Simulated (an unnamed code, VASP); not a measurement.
One calculation of NbIn4P3, two programs

```
CELL_PARAMETERS angstrom
4.75725 0.00000 0.00000
-2.37862 4.11990 0.00000
0.00000 0.00000 11.25017
ATOMIC_POSITIONS crystal
Nb 0.00000 0.00000 0.00000
In 0.33333 0.66667 0.50000
In 0.66667 0.33333 0.50000
In 0.00000 0.00000 0.74775
In 0.00000 0.00000 0.25225
P 0.33333 0.66667 0.00000
P 0.66667 0.33333 0.00000
P 0.00000 0.00000 0.50000
```

Alike in both runs: functional PBE; k mesh 6 × 6 × 2; occupations gaussian, width 0.1 eV; no spin polarisation.

The unnamed code relaxed the structure, and its values are those at the end. VASP's run is a single point on that final structure, the one shown.

|  | VASP | unnamed code |
| --- | --- | --- |
| version | VASP 6.6.1 | unnamed code |
| potentials or method | VASP PAW PBE potentials, release 64 (Nb_sv, In_d, P) | scalar-relativistic, plane waves, PAW |
| plane-wave cutoff (eV) | 520 | 420 |
| valence electrons in the cell | 80 | 80 |

```csv
,VASP,unnamed code,unnamed code less VASP
gap on the k mesh at the Fermi level (eV),none,none,-
pressure (GPa),-0.1,0.0,+0.06
rms of the force components (eV/Å),0.005,0.003,-0.0025
```

A gap of «none» marks a metal or a gap that the smearing closes. With one functional, cell and mesh, what is left measures potentials, basis and numerics.

Time and hardware:

- unnamed code: 51 s of wall time on 1 thread of an AMD EPYC 9R45 (Zen 5), started by `dft run input.yaml --threads 1 --pin off --max-ram 2560MiB --backend cpu --events-out ev --progress --plain --runs-dir out`.

Each run was timed once on a host shared with other jobs, which can slow it. The unnamed code's time covers its whole relaxation, of 19 steps. The unnamed code was a development build. These times show the scale of the cost.
